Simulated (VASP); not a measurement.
# Mn (Pm-3m) in VASP: a series of runs

Runs on Mn. Level: revPBE. Tasks: single point.

Program: VASP 6.6.1. These are calculated values, not measurements. Logs are shortened: lines on timing, memory, paths and dates and some standing lists are left out, and cuts for length are marked.

## (1) The cell of the first run

It takes space group Pm-3m (No. 221, cubic). The conventional cell has a = 2.297 Å, b = 2.297 Å, c = 2.297 Å, α = 90.00°, β = 90.00°, γ = 90.00°. Mn (site symmetry m-3m) has 6 Mn at 2.30 Å within 3.0 Å.

## (2) Single point, revPBE

Contents of INCAR:

```
PREC = Accurate
ENCUT = 520
EDIFF = 1E-6
ISMEAR = -1
SIGMA = 0.1
LREAL = F
LASPH = T
NELM = 80
ALGO = Normal
ISIF = 2
LWAVE = F
LCHARG = F
GGA = RE
NBANDS = 12
```

Contents of KPOINTS:

```
regular mesh
0
Gamma
  15 15 15
```

Contents of POSCAR:

```
Mn
1.0
    2.2973690587      0.0000000000      0.0000000000
    0.0000000000      2.2973690587      0.0000000000
    0.0000000000      0.0000000000      2.2973690587
Mn
1
Direct
    0.0000000000      0.0000000000      0.0000000000
```

Potentials or basis: VASP PAW PBE potentials, release 64 (Mn_pv).

Run with:

```
> cat potpaw_PBE.64/Mn_pv/POTCAR > POTCAR
> mpirun -np 1 vasp_std > vasp.out
```

OUTCAR:

```text
PREC = Accurate
   ENCUT = 520
   EDIFF = 1E-6
   ISMEAR = -1
   LREAL = F
   LASPH = T
   NELM = 80
   ISIF = 2
   GGA = RE

 ion  position               nearest neighbor table
   1  0.000  0.000  0.000-

  LATTYP: Found a simple cubic cell.
 ALAT       =     2.2973690587

  Lattice vectors:

 A1 = (   2.2973690587,   0.0000000000,   0.0000000000)
 A2 = (   0.0000000000,   2.2973690587,   0.0000000000)
 A3 = (   0.0000000000,   0.0000000000,   2.2973690587)

Analysis of symmetry for initial positions (statically):
=====================================================================
 Subroutine PRICEL returns:
 Original cell was already a primitive cell.

 Routine SETGRP: Setting up the symmetry group for a
 simple cubic supercell.

 Subroutine GETGRP returns: Found 48 space group operations
 (whereof 48 operations were pure point group operations)
 out of a pool of 48 trial point group operations.

The static configuration has the point symmetry O_h .

Analysis of symmetry for dynamics (positions and initial velocities):
=====================================================================
 Subroutine PRICEL returns:
 Original cell was already a primitive cell.

 Routine SETGRP: Setting up the symmetry group for a
 simple cubic supercell.

 Subroutine GETGRP returns: Found 48 space group operations
 (whereof 48 operations were pure point group operations)
 out of a pool of 48 trial point group operations.

The dynamic configuration has the point symmetry O_h .

 Subroutine INISYM returns: Found 48 space group operations
 (whereof 48 operations are pure point group operations),
 and found     1 'primitive' translations

----------------------------------------------------------------------------------------

                                     Primitive cell

  volume of cell :      12.1253

  direct lattice vectors                    reciprocal lattice vectors
     2.297369059  0.000000000  0.000000000     0.435280521  0.000000000  0.000000000
     0.000000000  2.297369059  0.000000000     0.000000000  0.435280521  0.000000000
     0.000000000  0.000000000  2.297369059     0.000000000  0.000000000  0.435280521

  length of vectors
     2.297369059  2.297369059  2.297369059     0.435280521  0.435280521  0.435280521

  position of ions in fractional coordinates (direct lattice)
     0.000000000  0.000000000  0.000000000

  ion indices of the primitive-cell ions
   primitive index   ion index
                 1           1

----------------------------------------------------------------------------------------

 KPOINTS: regular mesh

Automatic generation of k-mesh.
 Grid dimensions read from file:
 generate k-points for:   15   15   15

 Generating k-lattice:

  Cartesian coordinates                     Fractional coordinates (reciprocal lattice)
     0.029018701  0.000000000  0.000000000     0.066666667  0.000000000  0.000000000
     0.000000000  0.029018701  0.000000000     0.000000000  0.066666667  0.000000000
     0.000000000  0.000000000  0.029018701     0.000000000  0.000000000  0.066666667

  Length of vectors
     0.029018701  0.029018701  0.029018701

  Shift w.r.t. Gamma in fractional coordinates (k-lattice)
     0.000000000  0.000000000  0.000000000

 Subroutine IBZKPT returns following result:
 ===========================================

 Found    120 irreducible k-points:

 Following reciprocal coordinates:
            Coordinates               Weight
  0.000000  0.000000  0.000000      1.000000
  0.066667  0.000000  0.000000      6.000000
  0.133333  0.000000  0.000000      6.000000
  0.200000  0.000000  0.000000      6.000000
  0.266667  0.000000  0.000000      6.000000
  0.333333  0.000000  0.000000      6.000000
[... 16 lines left out ...]
  0.266667  0.200000  0.000000     24.000000
  0.333333  0.200000  0.000000     24.000000
 [... further k-points ...]
   k-points           NKPTS =    120   k-points in BZ     NKDIM =    120   number of bands    NBANDS=     12
   number of dos      NEDOS =    301   number of ions     NIONS =      1
   total plane-waves  NPLWV =   5832
   dimension x,y,z NGX =    18 NGY =   18 NGZ =   18
   dimension x,y,z NGXF=    36 NGYF=   36 NGZF=   36
   ions per type =               1
   NGX,Y,Z   is equivalent  to a cutoff of  13.03, 13.03, 13.03 a.u.
   NGXF,Y,Z  is equivalent  to a cutoff of  26.05, 26.05, 26.05 a.u.
 SYSTEM =  unknown system
   PREC   = accura    normal or accurate (medium, high low for compatibility)
   ISTART =      0    job   : 0-new  1-cont  2-samecut
   ICHARG =      2    charge: 1-file 2-atom 10-const
   ISPIN  =      1    spin polarized calculation?
   LNONCOLLINEAR =      F non collinear calculations
   LSORBIT =      F    spin-orbit coupling
   LASPH  =      T    aspherical Exc in radial PAW
   ENCUT  =  520.0 eV  38.22 Ry    6.18 a.u.   4.27  4.27  4.27*2*pi/ulx,y,z
   NELM   =     80;   NELMIN=  2; NELMDL= -5     # of ELM steps
   EDIFF  = 0.1E-05   stopping-criterion for ELM
   LREAL  =      F    real-space projection
   EDIFFG = 0.1E-04   stopping-criterion for IOM
   NSW    =      0    number of steps for IOM
   IBRION =     -1    ionic relax: 0-MD 1-quasi-New 2-CG
   NFREE  =      0    steps in history (QN), initial steepest desc. (CG)
   ISIF   =      2    stress and relaxation
   ISYM   =      2    0-nonsym 1-usesym 2-fastsym
   POTIM  = 0.5000    time-step for ionic-motion
   TEBEG  =    0.0;   TEEND  =   0.0 temperature during run
   PSTRESS=    0.0 pullay stress
   NELECT =      13.0000    total number of electrons
   NUPDOWN=      -1.0000    fix difference up-down
   EMIN   =  10.00;   EMAX   =-10.00  energy-range for DOS
   EFERMI =   0.00;   METHOD = LEGACY
   ISMEAR =    -1;   SIGMA  =   0.10  broadening in eV -4-tet -1-fermi 0-gaus
   EFERMI_NEDOS =   21; number of points for ismear=-14 and -15
   IALGO  =     38    algorithm
   IMIX   =      4    mixing-type and parameters
     AMIX     =   0.40;   BMIX     =  1.00
     AMIX_MAG =   1.60;   BMIX_MAG =  1.00
  volume/ion in A,a.u.               =      12.13        81.83
  Fermi-wavevector in a.u.,A,eV,Ry     =   1.675554  3.166339 38.198116  2.807482
  Thomas-Fermi vector in A             =   2.760153
   LORBIT       =      0    0 simple, 1 ext, 2 COOP (PROOUT), +10 PAW based schemes
   GGA     = RE    functional components
   LHFCALC =     F    Hartree Fock is set to
   AEXX    =    0.0000 exact exchange contribution
   IVDW    =     0    specifies the selected vdW correction
   LEPSILON=     F    determine dielectric tensor
   LRPA    =     F    only Hartree local field effects (RPA)
 non-spin polarized calculation
  energy-cutoff  :      520.00
  volume of cell :       12.13
 maximum number of plane-waves:       341
 NGX is ok and might be reduce to    18
   NGX =  9   NGY =  9   NGZ =  9

 number of electron      13.0000008 magnetization

 Free energy of the ion-electron system (eV)
  ---------------------------------------------------
  ext. energy  EPLUGINS =         0.00000000
  ---------------------------------------------------
  free energy    TOTEN  =        -7.66563333 eV

  energy without entropy =       -7.60198717  energy(sigma->0) =       -7.63381025

 E-fermi :   9.3233     XC(G=0): -13.0928

 val. band max:        9.3220350825   @ k =   0.4000   0.3333   0.2667
 cond. band min:       9.3291931016   @ k =   0.4000   0.0667   0.0000
 fundamental gap:      0.0071580190
 Fermi energy:         9.3232763565

 k-point     1 :       0.0000    0.0000    0.0000
  band No.  band energies     occupation
      1     -38.4668      2.00000
      2     -38.4668      2.00000
      3     -38.4668      2.00000
      4       1.3925      2.00000
      5       5.7267      2.00000
      6       5.7267      2.00000
      7      10.9247      0.00000
      8      10.9247      0.00000
      9      10.9247      0.00000
     10      29.4574      0.00000
     11      29.4574      0.00000
     12      29.4574      0.00000

 k-point     2 :       0.0667    0.0000    0.0000
  band No.  band energies     occupation
      1     -38.5033      2.00000
      2     -38.4637      2.00000
      3     -38.4637      2.00000
      4       1.5359      2.00000
      5       5.7552      2.00000
      6       5.8209      2.00000
      7      10.8379      0.00000
      8      10.8379      0.00000
      9      10.9314      0.00000
     10      27.9960      0.00000
     11      29.6709      0.00000
     12      29.6709      0.00000

 k-point     3 :       0.1333    0.0000    0.0000
  band No.  band energies     occupation
      1     -38.6062      2.00000
      2     -38.4549      2.00000
      3     -38.4549      2.00000
      4       1.9528      2.00000
      5       5.8366      2.00000
      6       6.0940      2.00000
      7      10.5990      0.00001
      8      10.5990      0.00001
      9      10.9505      0.00000
     10      25.4301      0.00000
     11      30.2910      0.00000
     12      30.2910      0.00000

 k-point     4 :       0.2000    0.0000    0.0000
  band No.  band energies     occupation
      1     -38.7561      2.00000
      2     -38.4419      2.00000
      3     -38.4419      2.00000
      4       2.6039      2.00000
      5       5.9588      2.00000
      6       6.5156      2.00000
      7      10.2626      0.00017
      8      10.2626      0.00017
      9      10.9787      0.00000
     10      22.8328      0.00000
     11      31.2657      0.00000
     12      31.2657      0.00000

 k-point     5 :       0.2667    0.0000    0.0000
  band No.  band energies     occupation
      1     -38.9262      2.00000
      2     -38.4270      2.00000
      3     -38.4270      2.00000
      4       3.4245      2.00000
      5       6.1025      2.00000
      6       7.0301      2.00000
      7       9.8964      0.00647
      8       9.8964      0.00647
      9      11.0112      0.00000
     10      20.4413      0.00000
     11      32.5311      0.00000
     12      32.5311      0.00000

 k-point     6 :       0.3333    0.0000    0.0000
  band No.  band energies     occupation
      1     -39.0867      2.00000
      2     -38.4127      2.00000
      3     -38.4127      2.00000
      4       4.3192      2.00000
      5       6.2437      2.00000
      6       7.5547      2.00000
      7       9.5637      0.16571
      8       9.5637      0.16570
      9      11.0425      0.00000
     10      18.3789      0.00000
     11      32.2588      0.00000
     12      34.0254      0.00000

 k-point     7 :       0.4000    0.0000    0.0000
  band No.  band energies     occupation
      1     -39.2109      2.00000
      2     -38.4015      2.00000
      3     -38.4015      2.00000
      4       5.1397      2.00000
      5       6.3566      2.00000
      6       7.9866      2.00000
      7       9.3142      1.04513
      8       9.3142      1.04511
      9      11.0670      0.00000
     10      16.7914      0.00000
     11      31.8393      0.00000
     12      35.6867      0.00000

 k-point     8 :       0.4667    0.0000    0.0000
  band No.  band energies     occupation
      1     -39.2783      2.00000
      2     -38.3954      2.00000
      3     -38.3954      2.00000
      4       5.6618      2.00000
      5       6.4194      2.00000
      6       8.2294      1.99996
      7       9.1813      1.61065
      8       9.1813      1.61064
      9      11.0805      0.00000
     10      15.8929      0.00000
     11      31.6068      0.00000
     12      35.8243      0.00000
[... 166 lines left out ...]
 k-point    20 :       0.4000    0.1333    0.0000
  band No.  band energies     occupation
      1     -39.1926      2.00000
      2     -38.5340      2.00000
      3     -38.3902      2.00000
      4       5.4934      2.00000
      5       6.6520      2.00000
      6       7.4131      2.00000
      7       9.3716      0.76281
      8      10.0983      0.00086
      9      10.7858      0.00000
     10      17.0111      0.00000
     11      29.3506      0.00000
     12      33.7443      0.00000

 k-point    21 :       0.4667    0.1333    0.0000
  band No.  band energies     occupation
      1     -39.2595      2.00000
      2     -38.5273      2.00000
      3     -38.3841      2.00000
      4       6.0645      2.00000
      5       6.7926      2.00000
      6       7.0967      2.00000
      7       9.2415      1.38764
      8      10.5637      0.00001
      9      10.8024      0.00000
     10      15.9311      0.00000
     11      29.9014      0.00000
     12      33.9768      0.00000

 k-point    22 :       0.2000    0.2000    0.0000
  band No.  band energies     occupation
      1     -38.7372      2.00000
      2     -38.7146      2.00000
      3     -38.4175      2.00000
      4       3.6773      2.00000
      5       6.4113      2.00000
      6       7.0988      2.00000
      7       9.6576      0.06823
      8      10.2687      0.00016
      9      10.4296      0.00003
     10      23.2554      0.00000
     11      24.8797      0.00000
     12      32.9771      0.00000

 k-point    23 :       0.2667    0.2000    0.0000
  band No.  band energies     occupation
      1     -38.8937      2.00000
      2     -38.7071      2.00000
      3     -38.4029      2.00000
      4       4.3491      2.00000
      5       6.5521      2.00000
      6       7.5499      2.00000
      7       9.5248      0.23532
      8       9.9823      0.00274
      9      10.4168      0.00004
     10      21.2862      0.00000
     11      25.2269      0.00000
     12      34.2305      0.00000

 k-point    24 :       0.3333    0.2000    0.0000
  band No.  band energies     occupation
      1     -39.0510      2.00000
      2     -38.6901      2.00000
      3     -38.3888      2.00000
      4       5.0334      2.00000
      5       6.6354      2.00000
      6       7.7823      2.00000
      7       9.6716      0.05959
      8       9.8633      0.00899
      9      10.4567      0.00002
     10      19.1256      0.00000
     11      26.1339      0.00000
     12      33.7230      0.00000

 [... further k-points ...]
[... 5 lines left out ...]
  --------------------------------------------------------------------------------------
  -------------------------------------------------------------------------------------
  Total        0.0123229      0.0123229      0.0123229      0.0000000     -0.0000000      0.0000000
  in kB        1.6282819      1.6282819      1.6282819      0.0000000     -0.0000000      0.0000000
  external PRESSURE =       1.6282819 kB  Pullay stress =       0.0000000 kB

 VOLUME and BASIS-vectors are now :
 -----------------------------------------------------------------------------
  energy-cutoff  :      520.00
  volume of cell :       12.13
      direct lattice vectors                 reciprocal lattice vectors
     2.297369059  0.000000000  0.000000000     0.435280521  0.000000000  0.000000000
     0.000000000  2.297369059  0.000000000     0.000000000  0.435280521  0.000000000
     0.000000000  0.000000000  2.297369059     0.000000000  0.000000000  0.435280521

 POSITION                                       TOTAL-FORCE (eV/Angst)
 -----------------------------------------------------------------------------------
      0.00000      0.00000      0.00000         0.000000      0.000000      0.000000
 -----------------------------------------------------------------------------------
    total drift:                               -0.000000      0.000000      0.000000

  FREE ENERGIE OF THE ION-ELECTRON SYSTEM (eV)
  ---------------------------------------------------
  free  energy   TOTEN  =        -7.6656333321 eV

  energy  without entropy=       -7.6019871713  energy(sigma->0) =       -7.63381025
```

Run time: 11 s. Hardware: 1 thread of Intel Xeon Platinum 8488C (Sapphire Rapids), shared host; peak memory 0.13 GiB.

Results:

```
Free energy : -7.6656 eV
Pressure    : 0.2 GPa
```

Levels at points of the mesh, in eV from the Fermi level:
```tsv
k point	band 2	band 3	band 4	band 5	band 6	band 7	band 8	band 9	band 10	band 11
(0.00, 0.00, 0.00)	-47.79	-47.79	-7.93	-3.60	-3.60	1.60	1.60	1.60	20.13	20.13
```

Caveat: the PAW data sets were made with another functional, which shifts forces and pressure a little; the run has no spin polarisation.

## (3) Single point, revPBE (volume scaled by 1.04)

Contents of INCAR:

```
SYSTEM = Mn
PREC = Accurate
ENCUT = 520
EDIFF = 1E-7
ISMEAR = -1
SIGMA = 0.1
LREAL = .FALSE.
LASPH = .TRUE.
NELM = 60
ALGO = Normal
ISIF = 2
LWAVE = .FALSE.
LCHARG = .FALSE.
GGA = RE
NBANDS = 12
```

Contents of KPOINTS:

```
regular mesh
0
G
  15 15 15
  0 0 0
```

Contents of POSCAR:

```
Mn
1.0
    2.3276010659      0.0000000000      0.0000000000
    0.0000000000      2.3276010659      0.0000000000
    0.0000000000      0.0000000000      2.3276010659
Mn
1
Direct
    0.0000000000      0.0000000000      0.0000000000
```

Potentials or basis: VASP PAW PBE potentials, release 64 (Mn_pv).

Run with:

```
> cat potpaw_PBE.64/Mn_pv/POTCAR > POTCAR
> mpirun -np 1 vasp_std > vasp.out
```

Wall time 9.1 s (1 thread of Intel Xeon Platinum 8488C (Sapphire Rapids), shared host); peak memory 0.13 GiB.

Results (log left out):

| Property | Result |
| --- | --- |
| Free energy | -7.6550 eV |
| Pressure | -7.1 GPa |

Levels at points of the mesh, in eV from the Fermi level:
| k point | band 3 | band 4 | band 5 | band 6 | band 7 | band 8 | band 9 | band 10 |
| --- | --- | --- | --- | --- | --- | --- | --- | --- |
| (0.00, 0.00, 0.00) | -47.80 | -7.74 | -3.41 | -3.41 | 1.51 | 1.51 | 1.51 | 19.65 |

Caveat: the PAW data sets were made with another functional, which shifts forces and pressure a little; the run has no spin polarisation.

(Continued in part 2 of 2.)
